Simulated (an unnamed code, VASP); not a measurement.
**Two plane-wave programs on CsO**

```
Cs O
1.0
    -2.10697    3.13463    3.94643
     2.10697   -3.13463    3.94643
     2.10697    3.13463   -3.94643
Cs O
2 2
Direct
  0.25000 0.25000 0.00000
  0.75000 0.75000 0.00000
  0.62000 0.00000 0.62000
  0.38000 0.00000 0.38000
```

Change from the starting cell: strain -0.025 along x and y, +0.050 along z, atoms carried along.

Alike in both runs: task single point; functional LDA; k mesh 8 × 8 × 8; occupations gaussian, width 0.05 eV; no spin polarisation.

|  | VASP | unnamed code |
| --- | --- | --- |
| version | VASP 6.6.1 | unnamed code |
| potentials or method | VASP PAW LDA potentials, release 64 (Cs_sv, O) | scalar-relativistic, plane waves, PAW |
| plane-wave cutoff (eV) | 520 | 420 |
| valence electrons in the cell | 30 | 30 |

```csv
,VASP,unnamed code,unnamed code less VASP
gap on the k mesh at the Fermi level (eV),1.55,1.56,+0.004
least direct gap on the mesh (eV),1.63,1.62,-0.011
pressure (GPa),-3.3,-3.6,-0.37
"traceless stress, the component that is largest in VASP (GPa)",-1.84,-1.66,+0.177
rms of the force components (eV/Å),0.229,0.327,+0.0983
```

LDA's correlation is that of Perdew and Zunger in VASP and of Perdew and Wang (1992) in the unnamed code. Atom by atom the forces differ by 0.106 eV/Å (rms over components).

Neither program's run includes spin-orbit coupling.

Cost of the runs:

|  | VASP | unnamed code |
| --- | --- | --- |
| wall time | not given | 10 s |
| run on | 1 core | 1 thread |
| processor | Intel Xeon Platinum 8488C (Sapphire Rapids) | Arm Neoverse V2 |
| launch command | `mpirun -np 1 vasp_std > vasp.out` | `dft run input.yaml --threads 1 --pin off --max-ram 2560MiB --backend cpu --events-out ev --progress --plain --runs-dir out` |

Each time is that of a single run on a host shared with other jobs, which can slow it. A run may also have computed things that aren't shown. The unnamed code was a development build.
